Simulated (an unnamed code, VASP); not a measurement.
## Two plane-wave programs on SiC2

INCAR

```
SYSTEM = SiC2
PREC     = Accurate       ! precision mode
ENCUT    = 520            ! plane-wave cutoff, eV
EDIFF    = 1E-7           ! SCF threshold, eV
ISMEAR   = -1             ! smearing method
SIGMA    = 0.02           ! smearing width, eV
LREAL    = .FALSE.        ! projectors in reciprocal space
LASPH    = .TRUE.         ! aspherical terms in the spheres
NELM     = 80             ! most SCF steps
ALGO     = Normal         ! electronic algorithm
ISIF     = 2              ! what is computed and relaxed
LWAVE    = .FALSE.        ! write WAVECAR
LCHARG   = .TRUE.         ! write CHGCAR
GGA      = PE             ! functional
LELF     = .TRUE.         ! ELF
LVHAR    = .TRUE.       
NBANDS   = 21             ! bands
```

File KPOINTS:

```
regular mesh
0
G
  12 12 4
  0 0 0
```

The input POSCAR:

```
SiC2
1.0
    2.9301444329      0.0000000000      0.0000000000
   -1.4650722165      2.5375795157      0.0000000000
    0.0000000000      0.0000000000      7.1754822680
C Si
4 2
Direct
    0.0000000000      0.0000000000     -0.0197225661
    0.6666666667      0.3333333333      0.6910395341
    0.3333333333      0.6666666667      0.3353027124
    0.6666666667      0.3333333333      0.9057115667
    0.3333333333      0.6666666667      0.5953175209
    0.0000000000      0.0000000000      0.2423512318
```

Input for the unnamed code:

```yaml
crystal:
  lattice:
    - [2.9301444329, 0.0, 0.0]
    - [-1.4650722165, 2.5375795157, 0.0]
    - [0.0, 0.0, 7.175482268]
  atoms:
    - { symbol: C, position: [0.0, 0.0, -0.0197225661] }
    - { symbol: C, position: [0.6666666667, 0.3333333333, 0.6910395341] }
    - { symbol: C, position: [0.3333333333, 0.6666666667, 0.3353027124] }
    - { symbol: C, position: [0.6666666667, 0.3333333333, 0.9057115667] }
    - { symbol: Si, position: [0.3333333333, 0.6666666667, 0.5953175209] }
    - { symbol: Si, position: [0.0, 0.0, 0.2423512318] }
kpoints:
  mp_grid: { grid: [12, 12, 4] }
  band_path:
    path:
      - [[0.0, 0.0, 0.0], [0.5, -2.207196882167e-17, -8.238683678239e-19], [0.3333333333333, 0.3333333333333, -5.492455785493e-19], [0.0, 0.0, 0.0], [-9.338689104841e-37, -3.472935713632e-37, 0.5], [0.5, -2.203764651416e-17, 0.5], [0.3333333333333, 0.3333333333333, 0.5], [-9.338689104841e-37, -3.472935713632e-37, 0.5]]
      - [[0.5, -2.203764651416e-17, 0.5], [0.5, -2.207196882167e-17, -8.238683678239e-19]]
      - [[0.3333333333333, 0.3333333333333, 0.5], [0.3333333333333, 0.3333333333333, -5.492455785493e-19]]
    npoints: 10
hamiltonian:
  xc: pbe
scf:
  occupations: { method: fermi_dirac, width: 0.02 }
  n_extra_bands: 5
output:
  forces: true
  stress: true
  eigenvalues: true
```

Alike in both runs: task single point; functional PBE; k mesh 12 × 12 × 4; occupations fermi-dirac, width 0.02 eV; no spin polarisation.

```csv
,VASP,unnamed code
version,VASP 6.6.1,unnamed code
potentials or method,"VASP PAW PBE potentials, release 64 (C, Si)","plane waves, PAW"
plane-wave cutoff (eV),520,420
valence electrons in the cell,24,24
```

|  | VASP | unnamed code | unnamed code less VASP |
| --- | --- | --- | --- |
| gap on the k mesh at the Fermi level (eV) | 1.33 | 1.33 | +0.005 |
| pressure (GPa) | 3.4 | 3.4 | +0.02 |
| traceless stress, the component that is largest in VASP (GPa) | 0.39 | 0.41 | +0.015 |
| rms of the force components (eV/Å) | 0.094 | 0.099 | +0.0049 |

Atom by atom the forces differ by 0.011 eV/Å (rms over components).

Run times:

- unnamed code: 3.8 s of wall time on 4 threads of an Arm Neoverse V1, started by `dft run input.yaml --threads 4 --pin off --max-ram 6451MiB --backend cpu --events-out ev --progress --plain --runs-dir out`.

Each time is that of a single run on a host shared with other jobs, which can slow it. A run may also have computed things that aren't shown. The unnamed code was a development build. These times show the scale of the cost.
